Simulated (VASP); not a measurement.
Wanted: the native input for a VASP 6.6.1 run.

```yaml
Task: single point
Functional: PBE
Potentials_or_basis: VASP PAW PBE potentials, release 64 (Ru_pv, C)
Cutoff: 520 eV
k_mesh: 2 × 2 × 3
Occupations: methfessel-paxton, width 0.1 eV
Spin: no spin polarisation
Dipole_correction: no
Further_INCAR_settings: LREAL = Auto; ALGO = Normal; EDIFF = 1e-07; NBANDS = 488
```

The structure of Ru64C (a cell with a defect) lies in POSCAR:

```
Ru64C
1.0
   -8.1680145200      4.7158052700      8.5740128100
    8.1680145200     -4.7158052700      8.5740128100
    2.7226714400      4.7158053800     -8.5740128100
Ru C
64 1
Direct
    0.2217795399      0.1329831638      0.2338942116
    0.2292518001      0.3972707304     -0.0020803325
    0.4796962686      0.1457044292     -0.0000344536
    0.4801972054      0.3966221933      0.2496709306
    0.0204513350      0.1030649693      0.2497163724
    0.0224159145      0.3540438619      0.0010409298
    0.2705628876      0.1010324512     -0.0059261406
    0.2632174088      0.3509623902      0.2343021301
    0.2294083559      0.1461718681      0.7497198564
    0.2222021078      0.3998027325      0.5003760273
    0.4802489254      0.1429534373      0.5002055789
    0.4877000018      0.3991589831      0.7660947613
    0.0220161413      0.1047615168      0.7513391229
    0.0190731795      0.3528290500      0.5001246877
    0.2708414323      0.1021815485      0.5001537682
    0.2707439183      0.3535361785      0.7507606636
    0.2296340216      0.6466575818      0.2503135324
    0.2289904682      0.8966160353      0.0004964513
    0.4803534402      0.6491067968      0.0063181082
    0.4790787528      0.8961861854      0.2498602749
    0.0212742073      0.6035323647      0.2494905944
    0.0194271694      0.8508312969     -0.0016817985
    0.2712419697      0.6044336268      0.0004351266
    0.2711702828      0.8533674075      0.2502675945
    0.2291554840      0.6452400228      0.7490666760
    0.2295254874      0.8957183104      0.5005405091
    0.4801106122      0.6479710493      0.5002853052
    0.4797763411      0.8968134944      0.7501861761
    0.0223400358      0.6044730012      0.7510213888
    0.0211466967      0.8541840039      0.5000464467
    0.2707179945      0.6072260507      0.5002815584
    0.2718579680      0.8539759920      0.7505821297
    0.7286349053      0.1457045119      0.2494457859
    0.7285313146      0.3961143515     -0.0005896483
    0.9746160177      0.1430981044     -0.0057758019
    0.9804183568      0.3966315485      0.2517131215
    0.5217783824      0.1049101955      0.2513400601
    0.5216428922      0.3528438328      0.0024972417
    0.7716567149      0.1044125545      0.0004708575
    0.7716175212      0.3536989368      0.2495317856
    0.7296590385      0.1465990472      0.7509255228
    0.7318606864      0.3972909247      0.5003007895
    0.9793305246      0.1461519713      0.5003510529
    0.9793425319      0.3964671575      0.7509248055
    0.5213272207      0.1035141815      0.7501463235
    0.5287108287      0.3503391282      0.5000256806
    0.7716617721      0.1040462934      0.5004683648
    0.7705336011      0.3535276425      0.7487351191
    0.7289477625      0.6454160849      0.2491126711
    0.7315293554      0.8993682969      0.0021923646
    0.9792811823      0.6457545880     -0.0000238498
    0.9794838459      0.8962886939      0.2499865387
    0.5215327308      0.6039731442      0.2506863283
    0.5219616513      0.8535651387     -0.0000132590
    0.7763229661      0.6070476915      0.0062217937
    0.7708149300      0.8535173888      0.2489584698
    0.7304929801      0.6470964612      0.7507259039
    0.7297633480      0.8959652845      0.5003531270
    0.9792868198      0.6461311005      0.4999743020
    0.9801177708      0.8966362585      0.7514719457
    0.5291983219      0.6172116772      0.7666164214
    0.5213990987      0.8544438568      0.4998919665
    0.7716351268      0.6040329710      0.5001234530
    0.7714723719      0.8538932344      0.7504681497
    0.3754653529      0.3750969797      0.5002689114
```

The input as run:

INCAR

```
SYSTEM = Ru64C
ALGO = Normal
EDIFF = 1E-7
ENCUT = 520
GGA = PE
ISIF = 2
ISMEAR = 1
KPAR = 4
LASPH = .TRUE.
LCHARG = .FALSE.
LREAL = Auto
LWAVE = .FALSE.
NBANDS = 488
NELM = 60
PREC = Accurate
SIGMA = 0.1
```

KPOINTS

```
k-points
0
G
  2 2 3
  0 0 0
```

Potentials or basis: VASP PAW PBE potentials, release 64 (Ru_pv, C).

Run with:

```console
$ cat potpaw_PBE.64/Ru_pv/POTCAR potpaw_PBE.64/C/POTCAR > POTCAR
$ mpirun -np 8 vasp_std > vasp.out
```

It gave:

| Quantity | Value |
| --- | --- |
| Pressure | 2.8 GPa |
| Largest force | 0.025 eV/Å |
| Band gap on the k mesh | zero (bands 450 and 451 overlap by 0.21 eV) |

Caveat: the k points lie up to 0.38 Å⁻¹ apart.

It took 74 min on 8 MPI ranks on Intel(R) Xeon(R) Platinum 8275CL CPU @ 3.00GHz (Skylake/Cascade Lake), with other jobs on the host, peak memory 1.6 GiB a rank.
